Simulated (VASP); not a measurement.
Input of a VASP 6.6.1 run:

Contents of INCAR:

```
SYSTEM = Zr6WS2
PREC     = Accurate       ! precision mode
ENCUT    = 400            ! plane-wave cutoff, eV
EDIFF    = 1E-6           ! SCF threshold, eV
ISMEAR   = 1              ! smearing method
SIGMA    = 0.1            ! smearing width, eV
LREAL    = .False.        ! projectors in reciprocal space
LASPH    = .True.         ! aspherical terms in the spheres
NELM     = 120            ! most SCF steps
ALGO     = Normal         ! electronic algorithm
ISIF     = 2              ! what is computed and relaxed
LWAVE    = .False.        ! write WAVECAR
LCHARG   = .False.        ! write CHGCAR
LDIPOL   = .True.       
IDIPOL   = 3            
DIPOL    = 0.5 0.5 0.516
GGA      = PS             ! functional
IVDW     = 12             ! dispersion correction
NBANDS   = 59             ! bands
GGA_COMPAT= .False.      
NELMDL   = -8
```

KPOINTS

```
Automatic mesh
0
Gamma
  8 8 1
  0 0 0
```

POSCAR

```
Zr6WS2
1.0
    3.1236332293      0.0000000000      0.0000000000
   -1.5618166147      2.7051457286      0.0000000000
    0.0000000000      0.0000000000     32.6128013118
Zr S W
6 2 1
Direct
    0.6666666667      0.3333333333      0.2146396421
    0.3333333333      0.6666666667      0.2893528338
    0.6666666667      0.3333333333      0.3680182305
    0.3333333333      0.6666666667      0.4471357550
    0.6666666667      0.3333333333      0.5248413316
    0.3333333333      0.6666666667      0.6023742373
    0.3333333333      0.6666666667      0.6824241598
    0.3333333333      0.6666666667      0.7797933802
    1.0000000000      0.0000000000      0.7317063091
```

Potentials or basis: VASP PAW PBE potentials, release 64 (Zr_sv, S, W_sv).

Launch:

```console
$ cat potpaw_PBE.64/Zr_sv/POTCAR potpaw_PBE.64/S/POTCAR potpaw_PBE.64/W_sv/POTCAR > POTCAR
$ mpirun -np 1 vasp_std > vasp.out
```

(1) What does it give for the largest force?

(2) What does it give for the band gap on the k mesh?

(3) What does it give for the dispersion energy per atom?

Results:

(1) 0.031 eV/Å.

(2) zero (bands 49 and 50 overlap by 1.11 eV).

(3) -0.484 eV.

Caveat: the PAW data sets were made with another functional, which shifts forces and pressure a little; spin-orbit coupling is left out, which moves the levels of the heavy elements.

Timing: the PBEsol+D3(BJ) single point behind this (9 atoms in its input) needed 17 min on one MPI rank of Intel Xeon 8259CL. The host was shared, so the time is rough.
